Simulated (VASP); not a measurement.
# SiGeH2 in VASP: notebook

SiGeH2 is run at these levels: PBE+D3(BJ); tasks: single point.

Everything below comes from runs of VASP 6.6.1. Logs are shortened: lines on timing, memory, paths and dates and some standing lists are left out, and cuts for length are marked.

### Step 1. The cell of the first run

The cell holds a slab with vacuum, 8 atoms: a = 3.948 Å, b = 3.948 Å, c = 25.060 Å, α = 90.00°, β = 90.00°, γ = 120.00°.

### Step 2. Single point, PBE+D3(BJ) (layers slid over each other, then relaxed in part)

INCAR reads:

```
SYSTEM = SiGeH2
PREC = Accurate
ENCUT = 410
EDIFF = 1E-6
ISMEAR = 0
SIGMA = 0.05
LREAL = .FALSE.
LASPH = .TRUE.
NELM = 120
ALGO = Normal
ISIF = 2
LWAVE = .FALSE.
LCHARG = .FALSE.
LDIPOL = .TRUE.
IDIPOL = 3
DIPOL = 0.5 0.5 0.372
GGA = PE
IVDW = 12
NBANDS = 30
GGA_COMPAT = .FALSE.
NELMDL = -8
```

KPOINTS reads:

```
Automatic mesh
0
G
  9 9 1
  0 0 0
```

POSCAR reads:

```
SiGeH2
1.0
    3.9484796499      0.0000000000      0.0000000000
   -1.9742398249      3.4194836831      0.0000000000
    0.0000000000      0.0000000000     25.0598163143
Si Ge H
2 2 4
Direct
    0.3333333333      0.6666666667      0.2704443789
    0.6666666667      0.5000000000      0.5027866804
    0.6666666667      0.3333333333      0.2413653035
    0.3333333333      0.8333333333      0.4736692776
    0.3333333333      0.6666666667      0.3303070325
    0.6666666667      0.3333333333      0.1795703505
    0.6666666667      0.5000000000      0.5626556449
    0.3333333333      0.8333333333      0.4118991360
```

Potentials or basis: VASP PAW PBE potentials, release 64 (Si, Ge_d, H).

Run with:

```sh
> cat potpaw_PBE.64/Si/POTCAR potpaw_PBE.64/Ge_d/POTCAR potpaw_PBE.64/H/POTCAR > POTCAR
> mpirun -np 1 vasp_std > vasp.out
```

OUTCAR:

```text
SYSTEM = SiGeH2
   PREC = Accurate
   ENCUT = 410
   EDIFF = 1E-6
   ISMEAR = 0
   LREAL = .FALSE.
   LASPH = .TRUE.
   NELM = 120
   ISIF = 2
   GGA = PE
   IVDW = 12
   NELMDL = -8
 IVDW          = 12

 ion  position               nearest neighbor table
   1  0.333  0.667  0.270-   5 1.50   3 2.39   3 2.39   3 2.39
   2  0.667  0.500  0.503-   7 1.50   4 2.39   4 2.39   4 2.39
   3  0.667  0.333  0.241-   6 1.55   1 2.39   1 2.39   1 2.39
   4  0.333  0.833  0.474-   8 1.55   2 2.39   2 2.39   2 2.39
   5  0.333  0.667  0.330-   1 1.50
   6  0.667  0.333  0.180-   3 1.55
   7  0.667  0.500  0.563-   2 1.50
   8  0.333  0.833  0.412-   4 1.55

  LATTYP: Found a hexagonal cell.
 ALAT       =     3.9484796499
 C/A-ratio  =     6.3467001318

  Lattice vectors:

 A1 = (   3.9484796499,   0.0000000000,   0.0000000000)
 A2 = (  -1.9742398249,   3.4194836831,   0.0000000000)
 A3 = (   0.0000000000,   0.0000000000,  25.0598163143)

Analysis of symmetry for initial positions (statically):
=====================================================================
 Subroutine PRICEL returns:
 Original cell was already a primitive cell.

 Routine SETGRP: Setting up the symmetry group for a
 hexagonal supercell.

 Subroutine GETGRP returns: Found  1 space group operations
 (whereof  1 operations were pure point group operations)
 out of a pool of 24 trial point group operations.

The static configuration has the point symmetry C_1 .

Analysis of symmetry for dynamics (positions and initial velocities):
=====================================================================
 Subroutine PRICEL returns:
 Original cell was already a primitive cell.

 Routine SETGRP: Setting up the symmetry group for a
 hexagonal supercell.

 Subroutine GETGRP returns: Found  1 space group operations
 (whereof  1 operations were pure point group operations)
 out of a pool of 24 trial point group operations.

The dynamic configuration has the point symmetry C_1 .

 Subroutine INISYM returns: Found  1 space group operations
 (whereof  1 operations are pure point group operations),
 and found     1 'primitive' translations

----------------------------------------------------------------------------------------

                                     Primitive cell

  volume of cell :     338.3517

  direct lattice vectors                    reciprocal lattice vectors
     3.948479650  0.000000000  0.000000000     0.253262037  0.146220905  0.000000000
    -1.974239825  3.419483683  0.000000000     0.000000000  0.292441811  0.000000000
     0.000000000  0.000000000 25.059816314     0.000000000  0.000000000  0.039904522

  length of vectors
     3.948479650  3.948479650 25.059816314     0.292441811  0.292441811  0.039904522

  position of ions in fractional coordinates (direct lattice)
     0.333333333  0.666666667  0.270444379
     0.666666667  0.500000000  0.502786680
     0.666666667  0.333333333  0.241365303
     0.333333333  0.833333333  0.473669278
     0.333333333  0.666666667  0.330307033
     0.666666667  0.333333333  0.179570351
     0.666666667  0.500000000  0.562655645
     0.333333333  0.833333333  0.411899136

  ion indices of the primitive-cell ions
   primitive index   ion index
                 1           1
                 2           2
                 3           3
                 4           4
                 5           5
                 6           6
                 7           7
                 8           8

----------------------------------------------------------------------------------------

 KPOINTS: Automatic mesh

Automatic generation of k-mesh.
 Grid dimensions read from file:
 generate k-points for:    9    9    1

 Generating k-lattice:

  Cartesian coordinates                     Fractional coordinates (reciprocal lattice)
     0.028140226  0.016246767  0.000000000     0.111111111 -0.000000000  0.000000000
     0.000000000  0.032493535  0.000000000     0.000000000  0.111111111  0.000000000
     0.000000000  0.000000000  0.039904522     0.000000000  0.000000000  1.000000000

  Length of vectors
     0.032493535  0.032493535  0.039904522

  Shift w.r.t. Gamma in fractional coordinates (k-lattice)
     0.000000000  0.000000000  0.000000000

 Subroutine IBZKPT returns following result:
 ===========================================

 Found     41 irreducible k-points:

 Following reciprocal coordinates:
            Coordinates               Weight
  0.000000  0.000000  0.000000      1.000000
  0.111111  0.000000  0.000000      2.000000
  0.000000  0.111111  0.000000      2.000000
 -0.111111  0.111111  0.000000      2.000000
  0.222222  0.000000  0.000000      2.000000
  0.000000  0.222222  0.000000      2.000000
[... 16 lines left out ...]
  0.333333  0.111111  0.000000      2.000000
 -0.111111  0.444444  0.000000      2.000000
 [... further k-points ...]
   k-points           NKPTS =     41   k-points in BZ     NKDIM =     41   number of bands    NBANDS=     30
   number of dos      NEDOS =    301   number of ions     NIONS =      8
   total plane-waves  NPLWV = 131712
   dimension x,y,z NGX =    28 NGY =   28 NGZ =  168
   dimension x,y,z NGXF=    56 NGYF=   56 NGZF=  336
   ions per type =               2   2   4
   NGX,Y,Z   is equivalent  to a cutoff of  11.79, 11.79, 11.15 a.u.
   NGXF,Y,Z  is equivalent  to a cutoff of  23.58, 23.58, 22.29 a.u.
 SYSTEM =  SiGeH2
   PREC   = accura    normal or accurate (medium, high low for compatibility)
   ISTART =      0    job   : 0-new  1-cont  2-samecut
   ICHARG =      2    charge: 1-file 2-atom 10-const
   ISPIN  =      1    spin polarized calculation?
   LNONCOLLINEAR =      F non collinear calculations
   LSORBIT =      F    spin-orbit coupling
   LASPH  =      T    aspherical Exc in radial PAW
   ENCUT  =  410.0 eV  30.13 Ry    5.49 a.u.   6.52  6.52 41.37*2*pi/ulx,y,z
   NELM   =    120;   NELMIN=  2; NELMDL= -8     # of ELM steps
   EDIFF  = 0.1E-05   stopping-criterion for ELM
   LREAL  =      F    real-space projection
   EDIFFG = 0.1E-04   stopping-criterion for IOM
   NSW    =      0    number of steps for IOM
   IBRION =     -1    ionic relax: 0-MD 1-quasi-New 2-CG
   NFREE  =      0    steps in history (QN), initial steepest desc. (CG)
   ISIF   =      2    stress and relaxation
   ISYM   =      2    0-nonsym 1-usesym 2-fastsym
   POTIM  = 0.5000    time-step for ionic-motion
   TEBEG  =    0.0;   TEEND  =   0.0 temperature during run
   PSTRESS=    0.0 pullay stress
   NELECT =      40.0000    total number of electrons
   NUPDOWN=      -1.0000    fix difference up-down
   EMIN   =  10.00;   EMAX   =-10.00  energy-range for DOS
   EFERMI =   0.00;   METHOD = LEGACY
   ISMEAR =     0;   SIGMA  =   0.05  broadening in eV -4-tet -1-fermi 0-gaus
   EFERMI_NEDOS =   21; number of points for ismear=-14 and -15
   IALGO  =     38    algorithm
   IMIX   =      4    mixing-type and parameters
     AMIX     =   0.40;   BMIX     =  1.00
     AMIX_MAG =   1.60;   BMIX_MAG =  1.00
  volume/ion in A,a.u.               =      42.29       285.41
  Fermi-wavevector in a.u.,A,eV,Ry     =   0.803474  1.518346  8.783529  0.645571
  Thomas-Fermi vector in A             =   1.911349
   LORBIT       =      0    0 simple, 1 ext, 2 COOP (PROOUT), +10 PAW based schemes
   GGA     = PE    functional components
   LHFCALC =     F    Hartree Fock is set to
   AEXX    =    0.0000 exact exchange contribution
   IVDW    =    12    specifies the selected vdW correction
   LEPSILON=     F    determine dielectric tensor
   LRPA    =     F    only Hartree local field effects (RPA)
 non-spin polarized calculation
 Gauss-broadening in eV      SIGMA  =   0.05
  energy-cutoff  :      410.00
  volume of cell :      338.35
 maximum number of plane-waves:      6467
 NGX is ok and might be reduce to    28
   NGX = 13   NGY = 13   NGZ = 83

 dipolmoment           0.000000      0.000000      0.000492 electrons x Angstroem

 number of electron      40.0000013 magnetization

 dipolmoment           0.000000      0.000000     -0.001342 electrons x Angstroem

 Free energy of the ion-electron system (eV)
  ---------------------------------------------------
  ext. energy  EPLUGINS =         0.00000000
  ---------------------------------------------------
  free energy    TOTEN  =       -32.83621201 eV

  energy without entropy =      -32.83621201  energy(sigma->0) =      -32.83621201

 E-fermi :  -2.1343     XC(G=0):  -3.6681

 val. band max:       -2.3577841967   @ k =   0.0000   0.0000   0.0000
 cond. band min:      -0.4976980921   @ k =   0.0000   0.0000   0.0000
 fundamental gap:      1.8600861046
 Fermi energy:        -2.1343178470

 k-point     1 :       0.0000    0.0000    0.0000
  band No.  band energies     occupation
      1     -26.0122      2.00000
      2     -26.0028      2.00000
      3     -26.0028      2.00000
      4     -26.0005      2.00000
      5     -25.9914      2.00000
      6     -25.9914      2.00000
[... 22 lines left out ...]
     29       2.4870      0.00000
     30       3.0590      0.00000

 k-point     2 :       0.1111    0.0000    0.0000
  band No.  band energies     occupation
      1     -26.0117      2.00000
      2     -26.0029      2.00000
      3     -26.0018      2.00000
      4     -26.0000      2.00000
      5     -25.9915      2.00000
      6     -25.9904      2.00000
[... 22 lines left out ...]
     29       2.6619      0.00000
     30       3.1994      0.00000

 k-point     3 :       0.0000    0.1111    0.0000
  band No.  band energies     occupation
      1     -26.0117      2.00000
      2     -26.0029      2.00000
      3     -26.0018      2.00000
      4     -26.0000      2.00000
      5     -25.9915      2.00000
      6     -25.9903      2.00000
[... 682 lines left out ...]
     29       4.2299      0.00000
     30       4.6263      0.00000

 k-point    24 :      -0.1111    0.4444    0.0000
  band No.  band energies     occupation
      1     -26.0090      2.00000
      2     -26.0022      2.00000
      3     -25.9975      2.00000
      4     -25.9957      2.00000
      5     -25.9907      2.00000
      6     -25.9842      2.00000
[... 22 lines left out ...]
     29       4.2509      0.00000
     30       4.6282      0.00000

 [... further k-points ...]

------------------------ aborting loop because EDIFF is reached ----------------------------------------

 vacuum level on the upper side and lower side of the slab       (xc-potential included)        -0.140        -0.126

 Edisp (eV)   -0.79238

 E8    (eV) :    -0.3166

  FORCE on cell =-STRESS in cart. coord.  units (eV):
  Direction    XX          YY          ZZ          XY          YZ          ZX
  --------------------------------------------------------------------------------------
  -------------------------------------------------------------------------------------
  Total      -0.41180    -0.40847    -0.39486    -0.00397     0.05052    -0.02974
  in kB      -1.94996    -1.93423    -1.86978    -0.01878     0.23924    -0.14084
  external pressure =       -1.92 kB  Pullay stress =        0.00 kB

 VOLUME and BASIS-vectors are now :
 -----------------------------------------------------------------------------
  energy-cutoff  :      410.00
  volume of cell :      338.35
      direct lattice vectors                 reciprocal lattice vectors
     3.948479650  0.000000000  0.000000000     0.253262037  0.146220905  0.000000000
    -1.974239825  3.419483683  0.000000000     0.000000000  0.292441811  0.000000000
     0.000000000  0.000000000 25.059816314     0.000000000  0.000000000  0.039904522

 POSITION                                       TOTAL-FORCE (eV/Angst)
 -----------------------------------------------------------------------------------
     -0.00000      2.27966      6.77729         0.004377     -0.007877      0.003390
      1.64520      1.70974     12.59974         0.000393     -0.001131      0.004086
      1.97424      1.13983      6.04857        -0.000685      0.000562     -0.022093
     -0.32904      2.84957     11.87007        -0.003896      0.009359     -0.020615
     -0.00000      2.27966      8.27743         0.001514     -0.003074     -0.005681
      1.97424      1.13983      4.50000         0.000594     -0.001221      0.024289
      1.64520      1.70974     14.10005        -0.000767      0.001176     -0.005523
     -0.32904      2.84957     10.32212        -0.001530      0.002205      0.022147
 -----------------------------------------------------------------------------------
    total drift:                                0.000925      0.001522     -0.004570

  FREE ENERGIE OF THE ION-ELECTRON SYSTEM (eV)
  ---------------------------------------------------
  free  energy   TOTEN  =       -33.6285879022 eV

  energy  without entropy=      -33.6285879022  energy(sigma->0) =      -33.62858790

 vacuum level on the upper side and lower side of the slab         2.544         2.558
```

It took 8.9 min on 1 thread of Oxide Virtual Turin-like, shared host; peak memory 0.49 GiB.

What came out:

```yaml
Free_energy: -33.6286 eV
Largest_force: 0.024 eV/Å
Band_gap_on_the_k_mesh: 1.86 eV
Dispersion_energy_per_atom: -0.099 eV
```

Forces on the atoms (eV/Å):
```
Si   0.004 -0.008  0.003
Si   0.000 -0.001  0.004
Ge  -0.001  0.001 -0.022
Ge  -0.004  0.009 -0.021
H    0.002 -0.003 -0.006
H    0.001 -0.001  0.024
H   -0.001  0.001 -0.006
H   -0.002  0.002  0.022
```

Caveat: the cell differs from its parent crystal (layers slid over each other, then relaxed in part).

(Continued in part 2 of 2.)
